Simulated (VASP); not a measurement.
# Cd2TeSe5 (I4/m) in VASP: single point with PBE

Aim: the single point of Cd2TeSe5 with PBE.

Program: VASP 6.6.1. These are calculated values, not measurements. Logs are shortened: lines on timing, memory, paths and dates and some standing lists are left out, and cuts for length are marked.

## (1) The cell of the first run

Symmetry: I4/m, No. 87, tetragonal system. Conventional cell: a = 7.691 Å, b = 7.691 Å, c = 6.963 Å, α = 90.00°, β = 90.00°, γ = 90.00°. Cd (site symmetry -4) has 4 Se at 2.73 Å and 2 Cd at 3.48 Å within 3.6 Å. Te (site symmetry 4/m) has 6 Se at 2.84 to 3.48 Å within 3.7 Å. Within 4.6 Å of Se (site symmetry m) lie 4 Cd at 2.73 to 3.77 Å and 14 Se at 2.73 to 4.58 Å and 3 Te at 2.84 to 4.43 Å. Se (site symmetry 4/m) has 4 Se at 2.73 Å and 2 Te at 3.48 Å within 3.6 Å.

The cell was built from a structure type or drawn by symmetry, and may not be a known phase.

## (2) Single point, PBE

INCAR

```
SYSTEM = Cd2TeSe5
PREC     = Accurate       ! precision mode
ENCUT    = 500            ! plane-wave cutoff, eV
EDIFF    = 1E-6           ! SCF threshold, eV
ISMEAR   = 0              ! smearing method
SIGMA    = 0.15           ! smearing width, eV
LREAL    = .FALSE.        ! projectors in reciprocal space
LASPH    = .TRUE.         ! aspherical terms in the spheres
NELM     = 120            ! most SCF steps
ALGO     = Normal         ! electronic algorithm
ISIF     = 2              ! what is computed and relaxed
LWAVE    = .FALSE.        ! write WAVECAR
LCHARG   = .FALSE.        ! write CHGCAR
GGA      = PE             ! functional
NBANDS   = 40             ! bands
GGA_COMPAT= .FALSE.
```

KPOINTS

```
regular mesh
0
G
  3 3 3
  0 0 0
```

POSCAR

```
Cd2TeSe5
1.0
   -3.8453284319      3.8453284319      3.4817115849
    3.8453284319     -3.8453284319      3.4817115849
    3.8453284319      3.8453284319     -3.4817115849
Cd Te Se
2 1 5
Direct
    0.2500000000      0.7500000000      0.5000000000
    0.7500000000      0.2500000000      0.5000000000
    0.0000000000      0.0000000000      0.0000000000
    0.1982333803      0.6879567986      0.8861901789
    0.6879567986      0.8017666197      0.4897234184
    0.3120432014      0.1982333803      0.5102765816
    0.8017666197      0.3120432014      0.1138098211
    0.5000000000      0.5000000000      0.0000000000
```

Potentials or basis: VASP PAW PBE potentials, release 64 (Cd, Te, Se).

The run is started by

```sh
$ cat potpaw_PBE.64/Cd/POTCAR potpaw_PBE.64/Te/POTCAR potpaw_PBE.64/Se/POTCAR > POTCAR
$ mpirun -np 1 vasp_std > vasp.out
```

OUTCAR:

```text
SYSTEM = Cd2TeSe5
   PREC = Accurate
   ENCUT = 500
   EDIFF = 1E-6
   ISMEAR = 0
   LREAL = .FALSE.
   LASPH = .TRUE.
   NELM = 120
   ISIF = 2
   GGA = PE

 ion  position               nearest neighbor table
   1  0.250  0.750  0.500-   5 2.73   4 2.73   7 2.73   6 2.73   2 3.48   2 3.48
   2  0.750  0.250  0.500-   6 2.73   4 2.73   7 2.73   5 2.73   1 3.48   1 3.48
   3  0.000  0.000  0.000-   6 2.84   5 2.84   7 2.84   4 2.84
   4  0.198  0.688  0.886-   1 2.73   2 2.73   8 2.73   3 2.84
   5  0.688  0.802  0.490-   1 2.73   2 2.73   8 2.73   3 2.84
   6  0.312  0.198  0.510-   2 2.73   1 2.73   8 2.73   3 2.84
   7  0.802  0.312  0.114-   1 2.73   2 2.73   8 2.73   3 2.84
   8  0.500  0.500  0.000-   4 2.73   7 2.73   6 2.73   5 2.73

  LATTYP: Found a body centered tetragonal cell.
 ALAT       =     7.6906568638
 C/A-ratio  =     0.9054393263

  Lattice vectors:

 A1 = (  -3.8453284319,   3.8453284319,   3.4817115849)
 A2 = (   3.8453284319,  -3.8453284319,   3.4817115849)
 A3 = (   3.8453284319,   3.8453284319,  -3.4817115849)

Analysis of symmetry for initial positions (statically):
=====================================================================
 Subroutine PRICEL returns:
 Original cell was already a primitive cell.

 Routine SETGRP: Setting up the symmetry group for a
 body centered tetragonal supercell.

 Subroutine GETGRP returns: Found  8 space group operations
 (whereof  8 operations were pure point group operations)
 out of a pool of 16 trial point group operations.

The static configuration has the point symmetry C_4h.

Analysis of symmetry for dynamics (positions and initial velocities):
=====================================================================
 Subroutine PRICEL returns:
 Original cell was already a primitive cell.

 Routine SETGRP: Setting up the symmetry group for a
 body centered tetragonal supercell.

 Subroutine GETGRP returns: Found  8 space group operations
 (whereof  8 operations were pure point group operations)
 out of a pool of 16 trial point group operations.

The dynamic configuration has the point symmetry C_4h.

 Subroutine INISYM returns: Found  8 space group operations
 (whereof  8 operations are pure point group operations),
 and found     1 'primitive' translations

[... 90 lines left out ...]
   NSW    =      0    number of steps for IOM
   IBRION =     -1    ionic relax: 0-MD 1-quasi-New 2-CG
   NFREE  =      0    steps in history (QN), initial steepest desc. (CG)
   ISIF   =      2    stress and relaxation
   ISYM   =      2    0-nonsym 1-usesym 2-fastsym
   POTIM  = 0.5000    time-step for ionic-motion
   TEBEG  =    0.0;   TEEND  =   0.0 temperature during run
   PSTRESS=    0.0 pullay stress
   NELECT =      60.0000    total number of electrons
   NUPDOWN=      -1.0000    fix difference up-down
   EMIN   =  10.00;   EMAX   =-10.00  energy-range for DOS
   EFERMI =   0.00;   METHOD = LEGACY
   ISMEAR =     0;   SIGMA  =   0.15  broadening in eV -4-tet -1-fermi 0-gaus
   EFERMI_NEDOS =   21; number of points for ismear=-14 and -15
   IALGO  =     38    algorithm
   IMIX   =      4    mixing-type and parameters
     AMIX     =   0.40;   BMIX     =  1.00
     AMIX_MAG =   1.60;   BMIX_MAG =  1.00
  volume/ion in A,a.u.               =      25.74       173.71
  Fermi-wavevector in a.u.,A,eV,Ry     =   1.085306  2.050930 16.026141  1.177888
  Thomas-Fermi vector in A             =   2.221416
   LORBIT       =      0    0 simple, 1 ext, 2 COOP (PROOUT), +10 PAW based schemes
   GGA     = PE    functional components
   LHFCALC =     F    Hartree Fock is set to
   AEXX    =    0.0000 exact exchange contribution
   IVDW    =     0    specifies the selected vdW correction
   LEPSILON=     F    determine dielectric tensor
   LRPA    =     F    only Hartree local field effects (RPA)
 non-spin polarized calculation
 Gauss-broadening in eV      SIGMA  =   0.15
  energy-cutoff  :      500.00
  volume of cell :      205.93
 maximum number of plane-waves:      5242
   NGX = 23   NGY = 23   NGZ = 23

 number of electron      59.9999983 magnetization

 Free energy of the ion-electron system (eV)
  ---------------------------------------------------
  ext. energy  EPLUGINS =         0.00000000
  ---------------------------------------------------
  free energy    TOTEN  =       -23.71286880 eV

  energy without entropy =      -23.66607466  energy(sigma->0) =      -23.68947173

 E-fermi :   3.2748     XC(G=0):  -9.5638

 val. band max:        3.2353263278   @ k =   0.3333   0.3333   0.0000
 cond. band min:       3.3435245108   @ k =   0.3333   0.0000  -0.0000
 fundamental gap:      0.1081981829
 Fermi energy:         3.2748332392

 k-point     1 :       0.0000    0.0000    0.0000
  band No.  band energies     occupation
      1     -11.1279      2.00000
      2      -9.2829      2.00000
      3      -9.2829      2.00000
      4      -9.2428      2.00000
      5      -8.9317      2.00000
      6      -7.0767      2.00000
[... 247 lines left out ...]
     39       8.3443      0.00000
     40       9.0395      0.00000

------------------------ aborting loop because EDIFF is reached ----------------------------------------

  FORCE on cell =-STRESS in cart. coord.  units (eV):
  Direction    XX          YY          ZZ          XY          YZ          ZX
  --------------------------------------------------------------------------------------
  -------------------------------------------------------------------------------------
  Total        0.2075579      0.2075579      0.8235977     -0.0000005      0.0000000      0.0000000
  in kB        1.6148426      1.6148426      6.4077575     -0.0000040      0.0000000      0.0000000
  external PRESSURE =       3.2124809 kB  Pullay stress =       0.0000000 kB

 VOLUME and BASIS-vectors are now :
 -----------------------------------------------------------------------------
  energy-cutoff  :      500.00
  volume of cell :      205.93
      direct lattice vectors                 reciprocal lattice vectors
    -3.845328432  3.845328432  3.481711585     0.000000000  0.130027905  0.143607530
     3.845328432 -3.845328432  3.481711585     0.130027905  0.000000000  0.143607530
     3.845328432  3.845328432 -3.481711585     0.130027905  0.130027905  0.000000000

 POSITION                                       TOTAL-FORCE (eV/Angst)
 -----------------------------------------------------------------------------------
      3.84533      0.00000      1.74086         0.000000     -0.000000     -0.000000
      0.00000      3.84533      1.74086         0.000000     -0.000000     -0.000000
      0.00000      0.00000      0.00000         0.000000     -0.000000      0.000000
      5.29084      1.52454      0.00000         0.007741      0.030343     -0.000000
      2.32078      1.44551      3.48171        -0.030343      0.007741      0.000000
      1.52454      2.39982      0.00000         0.030343     -0.007741      0.000000
     -1.44551      2.32078      3.48171        -0.007741     -0.030343      0.000000
      0.00000      0.00000      3.48171        -0.000000     -0.000000      0.000000
 -----------------------------------------------------------------------------------
    total drift:                                0.000000      0.000000      0.000000

  FREE ENERGIE OF THE ION-ELECTRON SYSTEM (eV)
  ---------------------------------------------------
  free  energy   TOTEN  =       -23.7128688006 eV

  energy  without entropy=      -23.6660746560  energy(sigma->0) =      -23.68947173
```

OSZICAR:

```text
N       E                     dE             d eps       ncg     rms          rms(c)
DAV:   1     0.356388526320E+03    0.35639E+03   -0.26007E+04   480   0.127E+03
DAV:   2     0.120528619715E+01   -0.35518E+03   -0.34284E+03   544   0.281E+02
DAV:   3    -0.241651015548E+02   -0.25370E+02   -0.24833E+02   592   0.719E+01
DAV:   4    -0.245385084941E+02   -0.37341E+00   -0.37297E+00   520   0.837E+00
DAV:   5    -0.245429365339E+02   -0.44280E-02   -0.44264E-02   584   0.883E-01    0.124E+01
DAV:   6    -0.237337660660E+02    0.80917E+00   -0.17523E+00   568   0.894E+00    0.852E+00
DAV:   7    -0.237160269188E+02    0.17739E-01   -0.52024E-01   544   0.309E+00    0.434E+00
DAV:   8    -0.237133270178E+02    0.26999E-02   -0.47583E-02   560   0.151E+00    0.858E-01
DAV:   9    -0.237128205016E+02    0.50652E-03   -0.72774E-03   552   0.486E-01    0.335E-01
DAV:  10    -0.237128341815E+02   -0.13680E-04   -0.79741E-04   536   0.131E-01    0.171E-01
DAV:  11    -0.237128603151E+02   -0.26134E-04   -0.15661E-04   544   0.558E-02    0.631E-02
DAV:  12    -0.237128678735E+02   -0.75584E-05   -0.24500E-05   528   0.240E-02    0.190E-02
DAV:  13    -0.237128689594E+02   -0.10859E-05   -0.94690E-06   528   0.191E-02    0.114E-02
DAV:  14    -0.237128688006E+02    0.15878E-06   -0.13697E-06   336   0.583E-03
   1 F= -.23712869E+02 E0= -.23689472E+02  d E =-.467941E-01
```

Wall time 40 s (1 thread of Intel Xeon Platinum 8488C (Sapphire Rapids), shared host); peak memory 0.33 GiB.

What came out:

| Item | Value |
| --- | --- |
| Free energy | -23.7129 eV |
| Pressure | 0.3 GPa |
| Largest force | 0.031 eV/Å |
| Band gap on the k mesh | zero (bands 30 and 31 overlap by 1.01 eV) |

Forces on the atoms (eV/Å):
```
Cd   0.000  0.000  0.000
Cd   0.000  0.000  0.000
Te   0.000  0.000  0.000
Se   0.008  0.030  0.000
Se  -0.030  0.008  0.000
Se   0.030 -0.008  0.000
Se  -0.008 -0.030  0.000
Se   0.000  0.000  0.000
```

Stress tensor (GPa, compression positive):
```
0.16 0.00 0.00
0.00 0.16 0.00
0.00 0.00 0.64
```

Caveat: the k points lie up to 0.41 Å⁻¹ apart, too coarse for converged energies and pressures of a metal; spin-orbit coupling is left out, which moves the levels of the heavy elements.
